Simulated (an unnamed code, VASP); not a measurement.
## Two plane-wave programs on SiO2

```xyz
6
Lattice="4.1224 0.0000 0.0000 0.0000 4.1224 0.0000 0.0000 0.0000 2.9533" Properties=species:S:1:pos:R:3 pbc="T T T"
Si    2.0612    2.0612    1.4767
Si    0.0000    0.0000    0.0000
O     2.8569    2.8569    0.0000
O     0.7957    3.3268    1.4767
O     1.2655    1.2655    0.0000
O     3.3268    0.7957    1.4767
```

Alike in both runs: task single point; functional PBE; k mesh 6 × 6 × 10; occupations gaussian, width 0.05 eV; no spin polarisation.

```csv
,VASP,unnamed code
version,VASP 6.6.1,unnamed code
potentials or method,"VASP PAW PBE potentials, release 64 (Si, O)","scalar-relativistic, plane waves, PAW"
plane-wave cutoff (eV),520,520
valence electrons in the cell,32,32
```

```tsv
	VASP	unnamed code	unnamed code less VASP
gap on the k mesh at the Fermi level (eV)	3.87	3.89	+0.020
least direct gap on the mesh (eV)	3.87	3.89	+0.020
pressure (GPa)	-13.1	-13.3	-0.24
traceless stress, the component that is largest in VASP (GPa)	-28.66	-28.78	-0.115
rms of the force components (eV/Å)	0.324	0.328	+0.0044
```

Atom by atom the forces differ by 0.004 eV/Å (rms over components).

Run times:

|  | VASP | unnamed code |
| --- | --- | --- |
| wall time | not given | 4.8 s |
| run on | 1 core | 2 threads |
| processor | AMD EPYC 9R45 (Zen 5) | Arm Neoverse N1 |
| launch command | `mpirun -np 1 vasp_std > vasp.out` | `dft run input.yaml --threads 2 --pin off --max-ram 4096MiB --backend cpu --events-out ev --progress --plain --runs-dir out` |

Each time is that of a single run on a shared host, so it is rough. A time includes anything else that the run computed. The unnamed code was a development build.
